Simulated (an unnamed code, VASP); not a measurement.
Sb2As3: VASP beside the unnamed code

```
Sb As
1.0
     2.04374    1.17995    8.29724
    -2.04374    1.17995    8.29724
     0.00000   -2.35990    8.29724
Sb As
2 3
Direct
  0.40222 0.40222 0.40222
  0.59778 0.59778 0.59778
  0.00000 0.00000 0.00000
  0.19771 0.19771 0.19771
  0.80229 0.80229 0.80229
```

Alike in both runs: functional PBE; k mesh 6 × 6 × 6; occupations gaussian, width 0.1 eV; no spin polarisation.

The unnamed code relaxed the structure, and its values are those at the end. VASP's run is a single point on that final structure, the one shown.

|  | VASP | unnamed code |
| --- | --- | --- |
| version | VASP 6.6.1 | unnamed code |
| potentials or method | VASP PAW PBE potentials, release 64 (Sb, As) | scalar-relativistic, plane waves, PAW |
| plane-wave cutoff (eV) | 520 | 420 |
| valence electrons in the cell | 25 | 75 |

The unnamed code gave:

| Quantity | Value |
| --- | --- |
| gap on the k mesh at the Fermi level (eV) | none |
| pressure (GPa) | -0.1 |
| rms of the force components (eV/Å) | 0.004 |

Task: Which values does VASP return?

Result: gap on the k mesh at the Fermi level (eV): none; pressure (GPa): 0.0; rms of the force components (eV/Å): 0.005.

A gap of «none» marks a metal or a gap that the smearing closes. VASP's potentials hold 25 valence electrons a cell and the unnamed code's 75, so a difference there can come from the potentials and not from the codes.

Neither program's run includes spin-orbit coupling.

Time and hardware:

- unnamed code: 83 s of wall time on 1 thread of an Intel Xeon Platinum 8259CL (Skylake/Cascade Lake), started by `dft run input.yaml --threads 1 --pin off --max-ram 2560MiB --backend cpu --events-out ev --progress --plain --runs-dir out`.

Each run was timed once on a shared host, so it is rough. The unnamed code's time covers its whole relaxation, of 6 steps. The unnamed code was a development build. These times show the scale of the cost.
